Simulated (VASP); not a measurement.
# Eu (Im-3m) in VASP: further runs

Runs on Eu. Level: PBE. Tasks: electric field gradients.

Program: VASP 6.6.1. These are calculated values, not measurements. Logs are shortened: lines on timing, memory, paths and dates and some standing lists are left out, and cuts for length are marked.

## 1. The cell of the first run

The structure is cubic, space group Im-3m (No. 229). The conventional cell has a = 4.355 Å, b = 4.355 Å, c = 4.355 Å, α = 90.00°, β = 90.00°, γ = 90.00°. Eu (site symmetry m-3m) has 14 Eu at 3.77 to 4.35 Å within 5.0 Å.

## 2. Electric field gradients, PBE, collinear spin, ferromagnetic start (41.29 Å³/atom)

The input, INCAR:

```
SYSTEM = Eu
PREC = Accurate ; ENCUT = 520
EDIFF = 1E-8 ; ISMEAR = -1
SIGMA = 0.05 ; LREAL = .False.
LASPH = .True. ; NELM = 150
ALGO = Normal ; ISIF = 2
LWAVE = .False. ; LCHARG = .False.
ISPIN = 2 ; MAGMOM = 7
LORBIT = 11 ; LMAXMIX = 6
GGA = PE ; LEFG = .True.
NBANDS = 18
```

The input, KPOINTS:

```
regular mesh
0
Gamma
  14 14 14
  0 0 0
```

The input, POSCAR:

```
Eu
1.0
   -2.1773465481      2.1773465481      2.1773465481
    2.1773465481     -2.1773465481      2.1773465481
    2.1773465481      2.1773465481     -2.1773465481
Eu
1
Direct
    0.0000000000      0.0000000000      0.0000000000
```

Potentials or basis: VASP PAW PBE potentials, release 64 (Eu).

Command:

```console
> cat potpaw_PBE.64/Eu/POTCAR > POTCAR
> mpirun -np 1 vasp_std > vasp.out
```

OUTCAR:

```text
SYSTEM = Eu
   PREC = Accurate
   ENCUT = 520
   EDIFF = 1E-8
   ISMEAR = -1
   LREAL = .False.
   LASPH = .True.
   NELM = 150
   ISIF = 2
   ISPIN = 2
   LORBIT = 11
   GGA = PE

 ion  position               nearest neighbor table
   1  0.000  0.000  0.000-

  LATTYP: Found a body centered cubic cell.
 ALAT       =     4.3546930962

  Lattice vectors:

 A1 = (  -2.1773465481,   2.1773465481,   2.1773465481)
 A2 = (   2.1773465481,  -2.1773465481,   2.1773465481)
 A3 = (   2.1773465481,   2.1773465481,  -2.1773465481)

Analysis of symmetry for initial positions (statically):
=====================================================================
 Subroutine PRICEL returns:
 Original cell was already a primitive cell.

 Routine SETGRP: Setting up the symmetry group for a
 body centered cubic supercell.

 Subroutine GETGRP returns: Found 48 space group operations
 (whereof 48 operations were pure point group operations)
 out of a pool of 48 trial point group operations.

The static configuration has the point symmetry O_h .

Analysis of symmetry for dynamics (positions and initial velocities):
=====================================================================
 Subroutine PRICEL returns:
 Original cell was already a primitive cell.

 Routine SETGRP: Setting up the symmetry group for a
 body centered cubic supercell.

 Subroutine GETGRP returns: Found 48 space group operations
 (whereof 48 operations were pure point group operations)
 out of a pool of 48 trial point group operations.

The dynamic configuration has the point symmetry O_h .

Analysis of structural, dynamic, and magnetic symmetry:
=====================================================================
 Subroutine PRICEL returns:
 Original cell was already a primitive cell.

 Routine SETGRP: Setting up the symmetry group for a
 body centered cubic supercell.

 Subroutine GETGRP returns: Found 48 space group operations
 (whereof 48 operations were pure point group operations)
 out of a pool of 48 trial point group operations.

The overall configuration has the point symmetry O_h .

 Subroutine INISYM returns: Found 48 space group operations
 (whereof 48 operations are pure point group operations),
 and found     1 'primitive' translations

----------------------------------------------------------------------------------------

                                     Primitive cell

  volume of cell :      41.2898

  direct lattice vectors                    reciprocal lattice vectors
    -2.177346548  2.177346548  2.177346548     0.000000000  0.229637308  0.229637308
     2.177346548 -2.177346548  2.177346548     0.229637308  0.000000000  0.229637308
     2.177346548  2.177346548 -2.177346548     0.229637308  0.229637308  0.000000000

  length of vectors
     3.771274847  3.771274847  3.771274847     0.324756195  0.324756195  0.324756195

  position of ions in fractional coordinates (direct lattice)
     0.000000000  0.000000000  0.000000000

  ion indices of the primitive-cell ions
   primitive index   ion index
                 1           1

----------------------------------------------------------------------------------------

 KPOINTS: regular mesh

Automatic generation of k-mesh.
 Grid dimensions read from file:
 generate k-points for:   14   14   14

 Generating k-lattice:

  Cartesian coordinates                     Fractional coordinates (reciprocal lattice)
     0.000000000  0.016402665  0.016402665     0.071428571  0.000000000  0.000000000
     0.016402665  0.000000000  0.016402665     0.000000000  0.071428571  0.000000000
     0.016402665  0.016402665  0.000000000     0.000000000  0.000000000  0.071428571

  Length of vectors
     0.023196871  0.023196871  0.023196871

  Shift w.r.t. Gamma in fractional coordinates (k-lattice)
     0.000000000  0.000000000  0.000000000
[... 35 lines left out ...]
   total plane-waves  NPLWV =  21952
   dimension x,y,z NGX =    28 NGY =   28 NGZ =   28
   dimension x,y,z NGXF=    56 NGYF=   56 NGZF=   56
   ions per type =               1
   NGX,Y,Z   is equivalent  to a cutoff of  12.34, 12.34, 12.34 a.u.
   NGXF,Y,Z  is equivalent  to a cutoff of  24.69, 24.69, 24.69 a.u.
 SYSTEM =  Eu
   PREC   = accura    normal or accurate (medium, high low for compatibility)
   ISTART =      0    job   : 0-new  1-cont  2-samecut
   ICHARG =      2    charge: 1-file 2-atom 10-const
   ISPIN  =      2    spin polarized calculation?
   LNONCOLLINEAR =      F non collinear calculations
   LSORBIT =      F    spin-orbit coupling
   LASPH  =      T    aspherical Exc in radial PAW
   ENCUT  =  520.0 eV  38.22 Ry    6.18 a.u.   7.01  7.01  7.01*2*pi/ulx,y,z
   NELM   =    150;   NELMIN=  2; NELMDL= -5     # of ELM steps
   EDIFF  = 0.1E-07   stopping-criterion for ELM
   LREAL  =      F    real-space projection
   EDIFFG = 0.1E-06   stopping-criterion for IOM
   NSW    =      0    number of steps for IOM
   IBRION =     -1    ionic relax: 0-MD 1-quasi-New 2-CG
   NFREE  =      0    steps in history (QN), initial steepest desc. (CG)
   ISIF   =      2    stress and relaxation
   ISYM   =      2    0-nonsym 1-usesym 2-fastsym
   POTIM  = 0.5000    time-step for ionic-motion
   TEBEG  =    0.0;   TEEND  =   0.0 temperature during run
   PSTRESS=    0.0 pullay stress
   NELECT =      17.0000    total number of electrons
   NUPDOWN=      -1.0000    fix difference up-down
   EMIN   =  10.00;   EMAX   =-10.00  energy-range for DOS
   EFERMI =   0.00;   METHOD = LEGACY
   ISMEAR =    -1;   SIGMA  =   0.05  broadening in eV -4-tet -1-fermi 0-gaus
   EFERMI_NEDOS =   21; number of points for ismear=-14 and -15
   IALGO  =     38    algorithm
   IMIX   =      4    mixing-type and parameters
     AMIX     =   0.40;   BMIX     =  1.00
     AMIX_MAG =   1.60;   BMIX_MAG =  1.00
  volume/ion in A,a.u.               =      41.29       278.64
  Fermi-wavevector in a.u.,A,eV,Ry     =   1.217896  2.301490 20.181127  1.483271
  Thomas-Fermi vector in A             =   2.353201
   LORBIT       =     11    0 simple, 1 ext, 2 COOP (PROOUT), +10 PAW based schemes
   GGA     = PE    functional components
   LHFCALC =     F    Hartree Fock is set to
   AEXX    =    0.0000 exact exchange contribution
   IVDW    =     0    specifies the selected vdW correction
   LEPSILON=     F    determine dielectric tensor
   LRPA    =     F    only Hartree local field effects (RPA)
 spin polarized calculation
  energy-cutoff  :      520.00
  volume of cell :       41.29
 maximum number of plane-waves:      1144
   NGX = 13   NGY = 13   NGZ = 13

 number of electron      16.9999996 magnetization       7.2455353

 Free energy of the ion-electron system (eV)
  ---------------------------------------------------
  ext. energy  EPLUGINS =         0.00000000
  ---------------------------------------------------
  free energy    TOTEN  =       -11.44382436 eV

  energy without entropy =      -11.43117858  energy(sigma->0) =      -11.43750147

 E-fermi :   2.1801     XC(G=0):  -8.9048

 val. band max:        2.1800969646   @ k =  -0.4286   0.5000   0.2857
 cond. band min:       2.1826519979   @ k =  -0.4286   0.5000   0.2143
 fundamental gap:      0.0025550333
 Fermi energy:         2.1801218674

 spin component 1

 k-point     1 :       0.0000    0.0000    0.0000
  band No.  band energies     occupation
      1     -39.4515      1.00000
      2     -17.9903      1.00000
      3     -17.9903      1.00000
      4     -17.9903      1.00000
      5      -2.2148      1.00000
      6       1.6473      0.99998
[... 493 lines left out ...]
     17       7.7418      0.00000
     18       9.4666      0.00000

 [... further k-points ...]

 spin component 2

 k-point     1 :       0.0000    0.0000    0.0000
  band No.  band energies     occupation
      1     -36.3348      1.00000
      2     -15.6686      1.00000
      3     -15.6686      1.00000
      4     -15.6686      1.00000
      5      -1.4700      1.00000
      6       5.0038      0.00000
[... 493 lines left out ...]
     17       9.0853      0.00000
     18      10.7865      0.00000

 [... further k-points ...]
[... 5 lines left out ...]
  --------------------------------------------------------------------------------------
  -------------------------------------------------------------------------------------
  Total        0.0042096      0.0042096      0.0042096      0.0000000      0.0000000      0.0000000
  in kB        0.1633448      0.1633448      0.1633448      0.0000000      0.0000000      0.0000000
  external PRESSURE =       0.1633448 kB  Pullay stress =       0.0000000 kB

 VOLUME and BASIS-vectors are now :
 -----------------------------------------------------------------------------
  energy-cutoff  :      520.00
  volume of cell :       41.29
      direct lattice vectors                 reciprocal lattice vectors
    -2.177346548  2.177346548  2.177346548     0.000000000  0.229637308  0.229637308
     2.177346548 -2.177346548  2.177346548     0.229637308  0.000000000  0.229637308
     2.177346548  2.177346548 -2.177346548     0.229637308  0.229637308  0.000000000

 POSITION                                       TOTAL-FORCE (eV/Angst)
 -----------------------------------------------------------------------------------
      0.00000      0.00000      0.00000         0.000000      0.000000      0.000000
 -----------------------------------------------------------------------------------
    total drift:                                0.000000     -0.000000     -0.000000

  FREE ENERGIE OF THE ION-ELECTRON SYSTEM (eV)
  ---------------------------------------------------
  free  energy   TOTEN  =       -11.4438243571 eV

  energy  without entropy=      -11.4311785807  energy(sigma->0) =      -11.43750147

 Electric field gradients (V/A^2)
---------------------------------------------------------------------
 ion       V_xx      V_yy      V_zz      V_xy      V_xz      V_yz
---------------------------------------------------------------------
   1      -0.000     0.000    -0.000     0.002     0.002     0.002
---------------------------------------------------------------------

 Electric field gradients after diagonalization (V/A^2)
 (convention: |V_zz| > |V_xx| > |V_yy|)
----------------------------------------------------------------------
 ion       V_xx      V_yy      V_zz     asymmetry (V_yy - V_xx)/ V_zz
----------------------------------------------------------------------
   1      -0.002    -0.002     0.004       0.000
----------------------------------------------------------------------

           NMR quadrupolar parameters

 Cq : quadrupolar parameter    Cq=e*Q*V_zz/h
 eta: asymmetry parameters     (V_yy - V_xx)/ V_zz
 Q  : nuclear electric quadrupole moment in mb (millibarn)
----------------------------------------------------------------------
 ion       Cq(MHz)       eta       Q (mb)
----------------------------------------------------------------------
   1       0.000       0.000       1.000
----------------------------------------------------------------------

 total charge

# of ion       s       p       d       f       tot
--------------------------------------------------
    1        2.086   5.709   0.302   6.638  14.735

 magnetization (x)

# of ion       s       p       d       f       tot
--------------------------------------------------
    1       -0.004  -0.095   0.124   6.635   6.661
```

It took 2.6 min on 1 thread of Intel Xeon Platinum 8488C (Sapphire Rapids), shared host; peak memory 0.27 GiB.

What came out:

* Free energy: -11.4438 eV
* Pressure: 0.0 GPa
* Net moment: 7.25 μB per cell
* Site moments: Eu +6.66 μB
* Largest electric field gradient by atom: under 0.05 V/Å² on every atom
* Valence electrons inside the program's atomic spheres: Eu 14.73

Caveat: spin-orbit coupling is left out, which moves the levels of the heavy elements; semilocal functionals describe open f shells poorly, which spoils levels, moments and volumes. The state reached can hang on the start; a lower one may exist.

## 3. Electric field gradients, PBE, collinear spin, ferromagnetic start

This run uses another cell than the first one, of 42.13 Å³/atom.

The input, INCAR:

```
SYSTEM = Eu
PREC = Accurate
ENCUT = 520
EDIFF = 1E-8
ISMEAR = -1
SIGMA = 0.05
LREAL = .FALSE.
LASPH = .TRUE.
NELM = 150
ALGO = Normal
ISIF = 2
LWAVE = .FALSE.
LCHARG = .FALSE.
ISPIN = 2
MAGMOM = 7
LORBIT = 11
LMAXMIX = 6
GGA = PE
LEFG = .TRUE.
NBANDS = 18
```

The input, KPOINTS:

```
regular mesh
0
G
  14 14 14
  0 0 0
```

The input, POSCAR:

```
Eu
1.0
   -2.1920587954      2.1920587954      2.1920587954
    2.1920587954     -2.1920587954      2.1920587954
    2.1920587954      2.1920587954     -2.1920587954
Eu
1
Direct
    0.0000000000      0.0000000000      0.0000000000
```

Potentials or basis: VASP PAW PBE potentials, release 64 (Eu).

Command:

```console
> cat potpaw_PBE.64/Eu/POTCAR > POTCAR
> mpirun -np 1 vasp_std > vasp.out
```

OUTCAR:

```text
SYSTEM = Eu
   PREC = Accurate
   ENCUT = 520
   EDIFF = 1E-8
   ISMEAR = -1
   LREAL = .FALSE.
   LASPH = .TRUE.
   NELM = 150
   ISIF = 2
   ISPIN = 2
   LORBIT = 11
   GGA = PE

 ion  position               nearest neighbor table
   1  0.000  0.000  0.000-

  LATTYP: Found a body centered cubic cell.
 ALAT       =     4.3841175908

  Lattice vectors:

 A1 = (  -2.1920587954,   2.1920587954,   2.1920587954)
 A2 = (   2.1920587954,  -2.1920587954,   2.1920587954)
 A3 = (   2.1920587954,   2.1920587954,  -2.1920587954)

Analysis of symmetry for initial positions (statically):
=====================================================================
 Subroutine PRICEL returns:
 Original cell was already a primitive cell.

 Routine SETGRP: Setting up the symmetry group for a
 body centered cubic supercell.

 Subroutine GETGRP returns: Found 48 space group operations
 (whereof 48 operations were pure point group operations)
 out of a pool of 48 trial point group operations.

The static configuration has the point symmetry O_h .

Analysis of symmetry for dynamics (positions and initial velocities):
=====================================================================
 Subroutine PRICEL returns:
 Original cell was already a primitive cell.

 Routine SETGRP: Setting up the symmetry group for a
 body centered cubic supercell.

 Subroutine GETGRP returns: Found 48 space group operations
 (whereof 48 operations were pure point group operations)
 out of a pool of 48 trial point group operations.

The dynamic configuration has the point symmetry O_h .

Analysis of structural, dynamic, and magnetic symmetry:
[... 675 lines left out ...]
      1     -36.4212      1.00000
      2     -15.7742      1.00000
      3     -15.7742      1.00000
      4     -15.7742      1.00000
      5      -1.5245      1.00000
      6       4.9052      0.00000
[... 493 lines left out ...]
     17       8.8605      0.00000
     18      10.5581      0.00000

 [... further k-points ...]
[... 5 lines left out ...]
  --------------------------------------------------------------------------------------
  -------------------------------------------------------------------------------------
  Total       -0.0701422     -0.0701422     -0.0701422      0.0000000      0.0000000     -0.0000000
  in kB       -2.6673079     -2.6673079     -2.6673079      0.0000000      0.0000000     -0.0000000
  external PRESSURE =      -2.6673079 kB  Pullay stress =       0.0000000 kB

 VOLUME and BASIS-vectors are now :
 -----------------------------------------------------------------------------
  energy-cutoff  :      520.00
  volume of cell :       42.13
      direct lattice vectors                 reciprocal lattice vectors
    -2.192058795  2.192058795  2.192058795     0.000000000  0.228096072  0.228096072
     2.192058795 -2.192058795  2.192058795     0.228096072  0.000000000  0.228096072
     2.192058795  2.192058795 -2.192058795     0.228096072  0.228096072  0.000000000

 POSITION                                       TOTAL-FORCE (eV/Angst)
 -----------------------------------------------------------------------------------
      0.00000      0.00000      0.00000        -0.000000      0.000000      0.000000
 -----------------------------------------------------------------------------------
    total drift:                                0.000000     -0.000000     -0.000000

  FREE ENERGIE OF THE ION-ELECTRON SYSTEM (eV)
  ---------------------------------------------------
  free  energy   TOTEN  =       -11.4436857655 eV

  energy  without entropy=      -11.4308108970  energy(sigma->0) =      -11.43724833

 Electric field gradients (V/A^2)
---------------------------------------------------------------------
 ion       V_xx      V_yy      V_zz      V_xy      V_xz      V_yz
---------------------------------------------------------------------
   1       0.000     0.000    -0.000     0.002     0.002     0.002
---------------------------------------------------------------------

 Electric field gradients after diagonalization (V/A^2)
 (convention: |V_zz| > |V_xx| > |V_yy|)
----------------------------------------------------------------------
 ion       V_xx      V_yy      V_zz     asymmetry (V_yy - V_xx)/ V_zz
----------------------------------------------------------------------
   1      -0.002    -0.002     0.004       0.000
----------------------------------------------------------------------

           NMR quadrupolar parameters

 Cq : quadrupolar parameter    Cq=e*Q*V_zz/h
 eta: asymmetry parameters     (V_yy - V_xx)/ V_zz
 Q  : nuclear electric quadrupole moment in mb (millibarn)
----------------------------------------------------------------------
 ion       Cq(MHz)       eta       Q (mb)
----------------------------------------------------------------------
   1       0.000       0.000       1.000
----------------------------------------------------------------------

 total charge

# of ion       s       p       d       f       tot
--------------------------------------------------
    1        2.085   5.711   0.292   6.644  14.732

 magnetization (x)

# of ion       s       p       d       f       tot
--------------------------------------------------
    1       -0.004  -0.096   0.123   6.641   6.665
```

OSZICAR:

```text
N       E                     dE             d eps       ncg     rms          rms(c)
DAV:   1     0.105006438487E+03    0.10501E+03   -0.66156E+03  9208   0.414E+03
DAV:   2     0.716240852063E+01   -0.97844E+02   -0.86868E+02  9622   0.274E+02
[... 12 lines left out ...]
DAV:  15    -0.114436845086E+02   -0.23015E-05   -0.15518E-05 12466   0.822E-02    0.394E-02
DAV:  16    -0.114436857003E+02   -0.11917E-05   -0.74414E-06 12166   0.342E-02    0.178E-02
DAV:  17    -0.114436856634E+02    0.36933E-07   -0.83977E-07 12010   0.146E-02    0.906E-03
DAV:  18    -0.114436857235E+02   -0.60116E-07   -0.15136E-07 13528   0.469E-03    0.326E-03
DAV:  19    -0.114436857606E+02   -0.37134E-07   -0.24751E-08  8722   0.275E-03    0.201E-03
DAV:  20    -0.114436857655E+02   -0.48626E-08   -0.52607E-09  5286   0.161E-03
   1 F= -.11443686E+02 E0= -.11437248E+02  d E =-.128749E-01  mag=     7.2561
```

stdout:

```text
POSCAR found type information on POSCAR Eu
 POSCAR found :  1 types and       1 ions
 scaLAPACK will be used
 LDA part: xc-table for (Slater+PW92), standard interpolation
 POSCAR, INCAR and KPOINTS ok, starting setup
 FFT: planning ... GRIDC
 FFT: planning ... GRID_SOFT
 FFT: planning ... GRID
 WAVECAR not read
 entering main loop
ion   1
```

It took 3 min on 1 thread of Intel Xeon Platinum 8488C (Sapphire Rapids), shared host; peak memory 0.27 GiB.

Results:

* Free energy: -11.4437 eV
* Pressure: -0.3 GPa
* Net moment: 7.26 μB per cell
* Site moments: Eu +6.67 μB
* Largest electric field gradient by atom: under 0.05 V/Å² on every atom
* Valence electrons inside the program's atomic spheres: Eu 14.73

Caveat: spin-orbit coupling is left out, which moves the levels of the heavy elements; semilocal functionals describe open f shells poorly, which spoils levels, moments and volumes.

(Continued in part 2 of 2.)
